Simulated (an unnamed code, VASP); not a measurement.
**One calculation of SrSiI3, two programs**

File INCAR:

```
SYSTEM = SrSiI3
ALGO     = Normal         ! electronic algorithm
EDIFF    = 1E-6           ! SCF threshold, eV
ENCUT    = 500            ! plane-wave cutoff, eV
GGA      = PE             ! functional
GGA_COMPAT= .False.      
ISIF     = 2              ! what is computed and relaxed
ISMEAR   = -1             ! smearing method
LASPH    = .True.         ! aspherical terms in the spheres
LCHARG   = .False.        ! write CHGCAR
LREAL    = .False.        ! projectors in reciprocal space
LWAVE    = .False.        ! write WAVECAR
NBANDS   = 26             ! bands
NELM     = 120            ! most SCF steps
PREC     = Accurate       ! precision mode
SIGMA    = 0.1            ! smearing width, eV
```

File KPOINTS:

```
k-points
0
Gamma
  7 7 7
  0 0 0
```

The input POSCAR:

```
SrSiI3
1.0
    5.1368720000      0.0000000000      0.0000000000
    0.0000000000      5.1368720000      0.0000000000
    0.0000000000      0.0000000000      5.1368720000
Sr Si I
1 1 3
Direct
    0.0000000000      0.0000000000      0.0000000000
    0.5000000000      0.5000000000      0.5000000000
    0.0000000000      0.5000000000      0.5000000000
    0.5000000000      0.0000000000      0.5000000000
    0.5000000000      0.5000000000      0.0000000000
```

Input for the unnamed code:

```yaml
crystal:
  lattice:
    - [5.136872, 0.0, 0.0]
    - [0.0, 5.136872, 0.0]
    - [0.0, 0.0, 5.136872]
  atoms:
    - { symbol: Sr, position: [0.0, 0.0, 0.0] }
    - { symbol: Si, position: [0.5, 0.5, 0.5] }
    - { symbol: I, position: [0.0, 0.5, 0.5] }
    - { symbol: I, position: [0.5, 0.0, 0.5] }
    - { symbol: I, position: [0.5, 0.5, 0.0] }
  symmetry: { tolerance: 0.0003 }
kpoints:
  mp_grid: { grid: [7, 7, 7], shift: [0, 0, 0] }
  band_path:
    path:
      - [0.0, 0.0, 0.0]
      - [0.0, 0.5, 0.0]
      - [0.5, 0.5, 0.0]
      - [0.0, 0.0, 0.0]
      - [0.5, 0.5, 0.5]
      - [0.0, 0.5, 0.0]
      - [0.5, 0.5, 0.5]
      - [0.5, 0.5, 0.0]
    npoints: 8
magnetization:
  spin_polarized: false
scf:
  occupations: { method: fermi_dirac }
  lower_state_search: "off"
  max_iter: 200
hamiltonian:
  pseudopotentials: { kind: paw }
  xc: pbe
basis:
  ecutwfc: 420
  fft_grid_basis: typed
output:
  forces: true
  stress: true
  eigenvalues: true
  bader: true
  populations: true
  elf: true
  write_potential: true
  volumetric_format: npy
  dos:
    e_range: [-12, 8]
    de: 0.05
    projected: { site_lists: { I: [I], Si: [Si], Sr: [Sr] } }
checkpoint:
  read: saved_state
```

Alike in both runs: task single point; functional PBE; k mesh 7 × 7 × 7; no spin polarisation.

|  | VASP | unnamed code |
| --- | --- | --- |
| version | VASP 6.6.1 | unnamed code |
| potentials or method | VASP PAW PBE potentials, release 64 (Sr_sv, Si, I) | PAW plane waves |
| plane-wave cutoff (eV) | 500 | 420 |
| occupations | fermi-dirac, width 0.1 eV | fermi-dirac |
| valence electrons in the cell | 35 | 65 |

```csv
,VASP,unnamed code,unnamed code less VASP
pressure (GPa),15.5,15.5,0.00
```

VASP's potentials hold 35 valence electrons a cell and the unnamed code's 65, so a difference there can come from the potentials and not from the codes.

Spin-orbit coupling is off throughout.
